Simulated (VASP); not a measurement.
# InAgTe2: single point with PBE

Crystal: InAgTe2.

```
Ag Te In
1.0
    -3.28269    3.28269    6.50890
     3.28269   -3.28269    6.50890
     3.28269    3.28269   -6.50890
Ag Te In
2 4 2
Direct
  0.00000 0.00000 0.00000
  0.75000 0.25000 0.50000
  0.37500 0.36933 0.49433
  0.11933 0.62500 0.99433
  0.87500 0.88067 0.50567
  0.63067 0.12500 0.00567
  0.50000 0.50000 0.00000
  0.25000 0.75000 0.50000
```

```
Program                : VASP 6.6.1
Task                   : single point
Functional             : PBE
Potentials or basis    : VASP PAW PBE potentials, release 64 (Ag, Te, In_d)
Cutoff                 : 500 eV
k mesh                 : 6 × 6 × 6
Occupations            : fermi-dirac, width 0.02 eV
Spin                   : no spin polarisation
Dipole correction      : no
Further INCAR settings : ALGO = Normal; EDIFF = 1e-06; NBANDS = 46
```

- Pressure: 0.0 GPa
- Largest force: 0.003 eV/Å
- Band gap on the k mesh: 0.05 eV

Forces in eV/Å, atoms in the order of the input:
```
Ag   0.000  0.000  0.000
Ag   0.000  0.000  0.000
Te  -0.003  0.000  0.000
Te   0.000 -0.003  0.000
Te   0.003  0.000  0.000
Te   0.000  0.003  0.000
In   0.000  0.000  0.000
In   0.000  0.000  0.000
```

Levels at points of the mesh, in eV from the valence-band top:
| k point | band 34 | band 35 | band 36 | band 37 | band 38 | band 39 |
| --- | --- | --- | --- | --- | --- | --- |
| (0.00, 0.00, 0.00) | -0.07 | -0.07 | 0.00 | 0.05 | 1.89 | 2.18 |
| (0.50, 0.00, 0.00) | -1.18 | -1.12 | -0.56 | 1.67 | 2.02 | 2.95 |
| (0.50, 0.50, 0.00) | -0.85 | -0.49 | -0.49 | 0.90 | 0.90 | 2.87 |
| (0.50, 0.50, 0.50) | -1.20 | -0.89 | -0.89 | 1.51 | 1.51 | 2.16 |

Run time: 15 min on 1 thread of Oxide Virtual Turin-like Processor, with other jobs on the host, peak memory 0.63 GiB.

Caveat: semilocal functionals underestimate gaps, and a narrow one can read as zero; spin-orbit coupling is left out, which moves the levels of the heavy elements.
